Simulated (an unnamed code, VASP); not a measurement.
**Two plane-wave programs on Sn2Te3Se**

```xyz
6
Lattice="2.8907 1.6689 6.0963 -2.8907 1.6689 6.0963 0.0000 -3.3379 6.0963" Properties=species:S:1:pos:R:3 pbc="T T T"
Sn    0.0000    0.0000   12.0403
Sn    0.0000    0.0000    6.2487
Te    0.0000    0.0000    0.0000
Te    0.0000    0.0000   15.1646
Te    0.0000    0.0000    3.1245
Se    0.0000    0.0000    9.1445
```

Alike in both runs: functional PBE; k mesh 3 × 3 × 3; occupations gaussian, width 0.1 eV; no spin polarisation.

The unnamed code relaxed the structure, and its values are those at the end. VASP's run is a single point on that final structure, the one shown.

|  | VASP | unnamed code |
| --- | --- | --- |
| version | VASP 6.6.1 | unnamed code |
| potentials or method | VASP PAW PBE potentials, release 64 (Sn_d, Te, Se) | scalar-relativistic, plane waves, PAW |
| plane-wave cutoff (eV) | 520 | 420 |
| valence electrons in the cell | 52 | 92 |

The unnamed code gave:

- gap on the k mesh at the Fermi level (eV): none
- pressure (GPa): 0.0

**Question.** Estimate VASP's values.

**Answer.** gap on the k mesh at the Fermi level (eV): none; pressure (GPa): -0.1.

A gap of «none» marks a metal or a gap that the smearing closes. With one functional, cell and mesh, what is left measures potentials, basis and numerics. VASP's potentials hold 52 valence electrons a cell and the unnamed code's 92, so a difference there can come from the potentials and not from the codes.

The k mesh is coarse, so the values compare programs but aren't converged. Neither program's run includes spin-orbit coupling.

How long it took:

|  | unnamed code | VASP |
| --- | --- | --- |
| wall time | 81 s | not given |
| run on | 1 thread | 1 core |
| processor | Intel Xeon at 2.7 GHz | Intel Xeon 8259CL |
| launch command | `dft run input.yaml --threads 1 --pin off --max-ram 2560MiB --backend cpu --events-out ev --progress --plain --runs-dir out` | `mpirun -np 1 vasp_std > vasp.out` |

Each time is that of a single run on a shared host, so it is rough. The unnamed code's time covers its whole relaxation, of 13 steps. The unnamed code was a development build. These times show the scale of the cost.
